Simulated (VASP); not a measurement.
# Ca3SnPt (Pm-3m) in VASP: single point with PBE

Aim: the single point of Ca3SnPt with PBE.

All numbers are computed with VASP 6.6.1; they aren't measurements. Logs are shortened: lines on timing, memory, paths and dates and some standing lists are left out, and cuts for length are marked.

## 1. The cell of the first run

Symmetry: Pm-3m, No. 221, cubic system. Conventional cell: a = 5.006 Å, b = 5.006 Å, c = 5.006 Å, α = 90.00°, β = 90.00°, γ = 90.00°. Ca (site symmetry 4/mmm) has 2 Pt at 2.50 Å within 3.3 Å. Sn (site symmetry m-3m) has 12 Ca at 3.54 Å and 8 Pt at 4.34 Å within 4.7 Å. Pt (site symmetry m-3m) has 6 Ca at 2.50 Å within 3.3 Å.

## 2. Single point, PBE

File POSCAR:

```
Ca3SnPt
1.0
    5.0056900000      0.0000000000      0.0000000000
    0.0000000000      5.0056900000      0.0000000000
    0.0000000000      0.0000000000      5.0056900000
Ca Sn Pt
3 1 1
Direct
    0.0000000000      0.5000000000      0.5000000000
    0.5000000000      0.0000000000      0.5000000000
    0.5000000000      0.5000000000      0.0000000000
    0.0000000000      0.0000000000      0.0000000000
    0.5000000000      0.5000000000      0.5000000000
```

File INCAR.step1:

```
SYSTEM = Ca3SnPt
  PREC = Accurate
  ENCUT = 400
  EDIFF = 1E-6
  ISMEAR = -1
  SIGMA = 0.1
  LREAL = .FALSE.
  LASPH = .TRUE.
  NELM = 120
  ALGO = Normal
  ISIF = 2
  LWAVE = .FALSE.
  LCHARG = .TRUE.
  LMAXMIX = 4
  GGA = PE
  NBANDS = 35
  GGA_COMPAT = .FALSE.
  NEDOS = 2001
  LORBIT = 11
```

File KPOINTS.step1:

```
regular mesh
0
G
  7 7 7
  0 0 0
```

File INCAR.step2:

```
SYSTEM = Ca3SnPt
  PREC = Accurate
  ENCUT = 400
  EDIFF = 1E-6
  ISMEAR = -5
  SIGMA = 0.1
  LREAL = .FALSE.
  LASPH = .TRUE.
  NELM = 120
  ALGO = Normal
  ISIF = 2
  LWAVE = .FALSE.
  LCHARG = .FALSE.
  LMAXMIX = 4
  GGA = PE
  LORBIT = 11
  NBANDS = 35
  NEDOS = 2001
  ICHARG = 11
  GGA_COMPAT = .FALSE.
```

File KPOINTS.step2:

```
regular mesh
0
G
  11 11 11
  0 0 0
```

Potentials or basis: VASP PAW PBE potentials, release 64 (Ca_sv, Sn_d, Pt).

The run is started by

```
> cat potpaw_PBE.64/Ca_sv/POTCAR potpaw_PBE.64/Sn_d/POTCAR potpaw_PBE.64/Pt/POTCAR > POTCAR
> cp INCAR.step1 INCAR
> cp KPOINTS.step1 KPOINTS
> mpirun -np 1 vasp_std > vasp.out
> cp INCAR.step2 INCAR
> cp KPOINTS.step2 KPOINTS
> mpirun -np 1 vasp_std > vasp.out
```

OUTCAR:

```text
SYSTEM = Ca3SnPt
   PREC = Accurate
   ENCUT = 400
   EDIFF = 1E-6
   ISMEAR = -5
   LREAL = .FALSE.
   LASPH = .TRUE.
   NELM = 120
   ISIF = 2
   GGA = PE
   LORBIT = 11
   ICHARG = 11

 ion  position               nearest neighbor table
   1  0.000  0.500  0.500-   5 2.50   5 2.50
   2  0.500  0.000  0.500-   5 2.50   5 2.50
   3  0.500  0.500  0.000-   5 2.50   5 2.50
   4  0.000  0.000  0.000-
   5  0.500  0.500  0.500-   1 2.50   2 2.50   3 2.50   3 2.50   2 2.50   1 2.50

  LATTYP: Found a simple cubic cell.
 ALAT       =     5.0056900000

  Lattice vectors:

 A1 = (   5.0056900000,   0.0000000000,   0.0000000000)
 A2 = (   0.0000000000,   5.0056900000,   0.0000000000)
 A3 = (   0.0000000000,   0.0000000000,   5.0056900000)

Analysis of symmetry for initial positions (statically):
=====================================================================
 Subroutine PRICEL returns:
 Original cell was already a primitive cell.

 Routine SETGRP: Setting up the symmetry group for a
 simple cubic supercell.

 Subroutine GETGRP returns: Found 48 space group operations
 (whereof 48 operations were pure point group operations)
 out of a pool of 48 trial point group operations.

The static configuration has the point symmetry O_h .

Analysis of symmetry for dynamics (positions and initial velocities):
=====================================================================
 Subroutine PRICEL returns:
 Original cell was already a primitive cell.

 Routine SETGRP: Setting up the symmetry group for a
 simple cubic supercell.

 Subroutine GETGRP returns: Found 48 space group operations
 (whereof 48 operations were pure point group operations)
 out of a pool of 48 trial point group operations.

The dynamic configuration has the point symmetry O_h .

 Subroutine INISYM returns: Found 48 space group operations
 (whereof 48 operations are pure point group operations),
 and found     1 'primitive' translations

----------------------------------------------------------------------------------------

                                     Primitive cell

  volume of cell :     125.4272

  direct lattice vectors                    reciprocal lattice vectors
     5.005690000  0.000000000  0.000000000     0.199772659  0.000000000  0.000000000
     0.000000000  5.005690000  0.000000000     0.000000000  0.199772659  0.000000000
     0.000000000  0.000000000  5.005690000     0.000000000  0.000000000  0.199772659

  length of vectors
     5.005690000  5.005690000  5.005690000     0.199772659  0.199772659  0.199772659

  position of ions in fractional coordinates (direct lattice)
     0.000000000  0.500000000  0.500000000
     0.500000000  0.000000000  0.500000000
     0.500000000  0.500000000  0.000000000
     0.000000000  0.000000000  0.000000000
     0.500000000  0.500000000  0.500000000

  ion indices of the primitive-cell ions
   primitive index   ion index
                 1           1
                 2           2
                 3           3
                 4           4
                 5           5

----------------------------------------------------------------------------------------

 KPOINTS: regular mesh

Automatic generation of k-mesh.
 Grid dimensions read from file:
 generate k-points for:   11   11   11

 Generating k-lattice:

  Cartesian coordinates                     Fractional coordinates (reciprocal lattice)
     0.018161151  0.000000000  0.000000000     0.090909091  0.000000000  0.000000000
     0.000000000  0.018161151  0.000000000     0.000000000  0.090909091  0.000000000
     0.000000000  0.000000000  0.018161151     0.000000000  0.000000000  0.090909091

  Length of vectors
     0.018161151  0.018161151  0.018161151

  Shift w.r.t. Gamma in fractional coordinates (k-lattice)
     0.000000000  0.000000000  0.000000000

 TETIRR: Found    651 inequivalent tetrahedra from     7986

 Subroutine IBZKPT returns following result:
 ===========================================

 Found     56 irreducible k-points:

 Following reciprocal coordinates:
            Coordinates               Weight
  0.000000  0.000000  0.000000      1.000000
  0.090909  0.000000  0.000000      6.000000
  0.181818  0.000000  0.000000      6.000000
  0.272727  0.000000  0.000000      6.000000
  0.363636  0.000000  0.000000      6.000000
  0.454545  0.000000  0.000000      6.000000
[... 16 lines left out ...]
  0.181818  0.090909  0.090909     24.000000
  0.272727  0.090909  0.090909     24.000000
 [... further k-points ...]
   k-points           NKPTS =     56   k-points in BZ     NKDIM =     56   number of bands    NBANDS=     35
   number of dos      NEDOS =   2001   number of ions     NIONS =      5
   total plane-waves  NPLWV =  46656
   dimension x,y,z NGX =    36 NGY =   36 NGZ =   36
   dimension x,y,z NGXF=    72 NGYF=   72 NGZF=   72
   ions per type =               3   1   1
   NGX,Y,Z   is equivalent  to a cutoff of  11.96, 11.96, 11.96 a.u.
   NGXF,Y,Z  is equivalent  to a cutoff of  23.91, 23.91, 23.91 a.u.
 SYSTEM =  Ca3SnPt
   PREC   = accura    normal or accurate (medium, high low for compatibility)
   ISTART =      0    job   : 0-new  1-cont  2-samecut
   ICHARG =     11    charge: 1-file 2-atom 10-const
   ISPIN  =      1    spin polarized calculation?
   LNONCOLLINEAR =      F non collinear calculations
   LSORBIT =      F    spin-orbit coupling
   LASPH  =      T    aspherical Exc in radial PAW
   ENCUT  =  400.0 eV  29.40 Ry    5.42 a.u.   8.16  8.16  8.16*2*pi/ulx,y,z
   NELM   =    120;   NELMIN=  2; NELMDL=  0     # of ELM steps
   EDIFF  = 0.1E-05   stopping-criterion for ELM
   LREAL  =      F    real-space projection
   EDIFFG = 0.1E-04   stopping-criterion for IOM
   NSW    =      0    number of steps for IOM
   IBRION =     -1    ionic relax: 0-MD 1-quasi-New 2-CG
   NFREE  =      0    steps in history (QN), initial steepest desc. (CG)
   ISIF   =      2    stress and relaxation
   ISYM   =      2    0-nonsym 1-usesym 2-fastsym
   POTIM  = 0.5000    time-step for ionic-motion
   TEBEG  =    0.0;   TEEND  =   0.0 temperature during run
   PSTRESS=    0.0 pullay stress
   NELECT =      54.0000    total number of electrons
   NUPDOWN=      -1.0000    fix difference up-down
   EMIN   =  10.00;   EMAX   =-10.00  energy-range for DOS
   EFERMI =   0.00;   METHOD = LEGACY
   ISMEAR =    -5;   SIGMA  =   0.10  broadening in eV -4-tet -1-fermi 0-gaus
   EFERMI_NEDOS =   21; number of points for ismear=-14 and -15
   IALGO  =     38    algorithm
   IMIX   =      4    mixing-type and parameters
     AMIX     =   0.40;   BMIX     =  1.00
     AMIX_MAG =   1.60;   BMIX_MAG =  1.00
  volume/ion in A,a.u.               =      25.09       169.28
  Fermi-wavevector in a.u.,A,eV,Ry     =   1.236162  2.336008 20.791022  1.528097
  Thomas-Fermi vector in A             =   2.370782
   LORBIT       =     11    0 simple, 1 ext, 2 COOP (PROOUT), +10 PAW based schemes
   GGA     = PE    functional components
   LHFCALC =     F    Hartree Fock is set to
   AEXX    =    0.0000 exact exchange contribution
   IVDW    =     0    specifies the selected vdW correction
   LEPSILON=     F    determine dielectric tensor
   LRPA    =     F    only Hartree local field effects (RPA)
 non-spin polarized calculation
 Fermi weights with tetrahedron method with Bloechl corrections
  energy-cutoff  :      400.00
  volume of cell :      125.43
 maximum number of plane-waves:      2301
 NGX is ok and might be reduce to    36

 number of electron      53.9999992 magnetization

 Free energy of the ion-electron system (eV)
  ---------------------------------------------------
  ext. energy  EPLUGINS =         0.00000000
  ---------------------------------------------------
  free energy    TOTEN  =       -16.90358807 eV

  energy without entropy =      -16.90358807  energy(sigma->0) =      -16.90358807

 E-fermi :   5.1090     XC(G=0):  -9.7921

 val. band max:        5.2161974718   @ k =   0.3636   0.0000   0.0000
 cond. band min:       5.1249361706   @ k =   0.4545   0.4545   0.2727
 fundamental gap:     -0.0912613012
 Fermi energy:         5.1090116050

 k-point     1 :       0.0000    0.0000    0.0000
  band No.  band energies     occupation
      1     -35.4344      2.00000
      2     -35.3795      2.00000
      3     -35.3795      2.00000
      4     -16.7200      2.00000
      5     -16.7200      2.00000
      6     -16.7200      2.00000
[... 27 lines left out ...]
     34       9.7760      0.00000
     35       9.8078      0.00000

 k-point     2 :       0.0909    0.0000    0.0000
  band No.  band energies     occupation
      1     -35.4332      2.00000
      2     -35.3799      2.00000
      3     -35.3795      2.00000
      4     -16.7257      2.00000
      5     -16.7177      2.00000
      6     -16.7177      2.00000
[... 27 lines left out ...]
     34       9.7385      0.00000
     35       9.7859      0.00000

 k-point     3 :       0.1818    0.0000    0.0000
  band No.  band energies     occupation
      1     -35.4297      2.00000
      2     -35.3810      2.00000
      3     -35.3795      2.00000
      4     -16.7420      2.00000
      5     -16.7113      2.00000
      6     -16.7113      2.00000
[... 27 lines left out ...]
     34       9.6074      0.00000
     35       9.8095      0.00000
[... 723 lines left out ...]
 k-point    23 :       0.1818    0.0909    0.0909
  band No.  band energies     occupation
      1     -35.4272      2.00000
      2     -35.3811      2.00000
      3     -35.3800      2.00000
      4     -16.7575      2.00000
      5     -16.7064      2.00000
      6     -16.7061      2.00000
[... 27 lines left out ...]
     34       9.4297      0.00000
     35       9.7813      0.00000

 k-point    24 :       0.2727    0.0909    0.0909
  band No.  band energies     occupation
      1     -35.4223      2.00000
      2     -35.3829      2.00000
      3     -35.3800      2.00000
      4     -16.7824      2.00000
      5     -16.6981      2.00000
      6     -16.6979      2.00000
[... 27 lines left out ...]
     34       9.2951      0.00000
     35       9.6105      0.00000

 [... further k-points ...]

------------------------ aborting loop because EDIFF is reached ----------------------------------------

  FORCE on cell =-STRESS in cart. coord.  units (eV):
  Direction    XX          YY          ZZ          XY          YZ          ZX
  --------------------------------------------------------------------------------------
  -------------------------------------------------------------------------------------
  Total       13.0426495     13.0426495     13.0426495     -0.0000000      0.0000000     -0.0000000
  in kB      166.6036660    166.6036660    166.6036660     -0.0000000      0.0000000     -0.0000000
  external PRESSURE =     166.6036660 kB  Pullay stress =       0.0000000 kB

 VOLUME and BASIS-vectors are now :
 -----------------------------------------------------------------------------
  energy-cutoff  :      400.00
  volume of cell :      125.43
      direct lattice vectors                 reciprocal lattice vectors
     5.005690000  0.000000000  0.000000000     0.199772659  0.000000000  0.000000000
     0.000000000  5.005690000  0.000000000     0.000000000  0.199772659  0.000000000
     0.000000000  0.000000000  5.005690000     0.000000000  0.000000000  0.199772659

 POSITION                                       TOTAL-FORCE (eV/Angst)
 -----------------------------------------------------------------------------------
      0.00000      2.50285      2.50285         0.000000      0.000000      0.000000
      2.50285      0.00000      2.50285         0.000000      0.000000      0.000000
      2.50285      2.50285      0.00000         0.000000      0.000000      0.000000
      0.00000      0.00000      0.00000         0.000000      0.000000      0.000000
      2.50285      2.50285      2.50285         0.000000      0.000000      0.000000
 -----------------------------------------------------------------------------------
    total drift:                                0.000000      0.000000      0.000000

  FREE ENERGIE OF THE ION-ELECTRON SYSTEM (eV)
  ---------------------------------------------------
  free  energy   TOTEN  =       -16.9035880687 eV

  energy  without entropy=      -16.9035880687  energy(sigma->0) =      -16.90358807

 total charge

# of ion       s       p       d       tot
------------------------------------------
    1        2.079   5.865   0.376   8.319
    2        2.079   5.865   0.376   8.319
    3        2.079   5.865   0.376   8.319
    4        1.157   1.205   9.918  12.279
    5        1.098   0.237   8.486   9.822
--------------------------------------------------
tot          8.492  19.037  19.531  47.059
```

Wall time 2.4 min (1 thread of Intel Xeon 8481C, shared host); peak memory 0.31 GiB.

Results:

```
Valence electrons inside the program's atomic spheres : Ca 8.32; Sn 12.28; Pt 9.82
```

Caveat: spin-orbit coupling is left out, which moves the levels of the heavy elements.
